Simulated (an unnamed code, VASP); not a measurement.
**One calculation of MoS2, two programs**

Contents of INCAR:

```
PREC     = Accurate       # precision mode
ENCUT    = 520            # plane-wave cutoff, eV
EDIFF    = 1E-6           # SCF threshold, eV
ISMEAR   = -1             # smearing method
SIGMA    = 0.05           # smearing width, eV
LREAL    = F              # projectors in reciprocal space
LASPH    = T              # aspherical terms in the spheres
NELM     = 150            # most SCF steps
ALGO     = Normal         # electronic algorithm
ISIF     = 2              # what is computed and relaxed
LWAVE    = F              # write WAVECAR
LCHARG   = T              # write CHGCAR
LMAXMIX  = 4              # l up to which the mixer works
LDAU     = T              # DFT+U
LDAUTYPE = 2            
LDAUL    = 2 -1           # shell
LDAUU    = 4 0            # U, eV
LDAUJ    = 0 0          
LDAUPRINT= 1            
GGA      = PS             # functional
LELF     = T              # ELF
LVHAR    = T            
NBANDS   = 20             # bands
```

KPOINTS

```
Automatic mesh
0
Gamma
  10 10 10
```

Contents of POSCAR:

```
MoS2
1.0
    1.5855000000      0.9153888518      6.1149966667
   -1.5855000000      0.9153888518      6.1149966667
    0.0000000000     -1.8307777036      6.1149966667
Mo S
1 2
Direct
    0.0000000000      0.0000000000      0.0000000000
    0.2500000000      0.2500000000      0.2500000000
    0.7500000000      0.7500000000      0.7500000000
```

Contents of input.yaml:

```yaml
crystal:
  lattice:
    - [1.5855, 0.9153888518, 6.1149966667]
    - [-1.5855, 0.9153888518, 6.1149966667]
    - [0.0, -1.8307777036, 6.1149966667]
  atoms:
    - { symbol: Mo, position: [0.0, 0.0, 0.0] }
    - { symbol: S, position: [0.25, 0.25, 0.25] }
    - { symbol: S, position: [0.75, 0.75, 0.75] }
kpoints:
  mp_grid: { grid: [10, 10, 10] }
scf:
  occupations: { method: fermi_dirac, width: 0.05 }
hamiltonian:
  xc: pbesol
  pseudopotentials: { kind: all_electron, lapw: { basis_error: 0.002 } }
  hubbard:
    sites: [{ species: Mo, l: d, u_eff: 4 }]
    double_counting: fll
    projectors: ortho-atomic
output:
  forces: true
  stress: true
  eigenvalues: true
  dos: { projected: false, de: 0.2, e_range: [-14, 10] }
  hubbard: {}
```

Alike in both runs: functional PBEsol; k mesh 10 × 10 × 10; occupations fermi-dirac, width 0.05 eV; no spin polarisation; Hubbard terms Mo d U = 4.0 eV.

|  | VASP | unnamed code |
| --- | --- | --- |
| version | VASP 6.6.1 | unnamed code |
| potentials or method | VASP PAW PBE potentials, release 64 (Mo_sv, S), cutoff 520 eV | all-electron LAPW, scalar-relativistic |
| task | single point | density of states |

```csv
,VASP,unnamed code,unnamed code less VASP
gap on the k mesh at the Fermi level (eV),none,none,-
pressure (GPa),5.3,2.7,-2.56
"traceless stress, the component that is largest in VASP (GPa)",2.93,3.28,+0.353
rms of the force components (eV/Å),0.449,0.342,-0.1071
```

VASP's potentials were made for PBE, not for PBEsol. The programs project onto different local orbitals, so the same U acts differently, and such runs can settle in different states. Atom by atom the forces differ by 0.107 eV/Å (rms over components). A gap of «none» marks a metal or a gap that the smearing closes. The unnamed code ran all-electron here, and VASP with PAW potentials.

Noted on the unnamed code's run: U is the effective U less J, on atomic orbitals that reach past the spheres.

Run times:

- unnamed code: 30 s of wall time on 2 threads of an Intel Xeon Platinum 8375C (Ice Lake), started by `dft run input.yaml --threads 2 --pin off --max-ram 8192MiB --backend cpu --events-out ev --progress --plain --runs-dir out`.

Each time is that of a single run on a shared host, so it is rough. A time includes anything else that the run computed. The unnamed code was a development build.
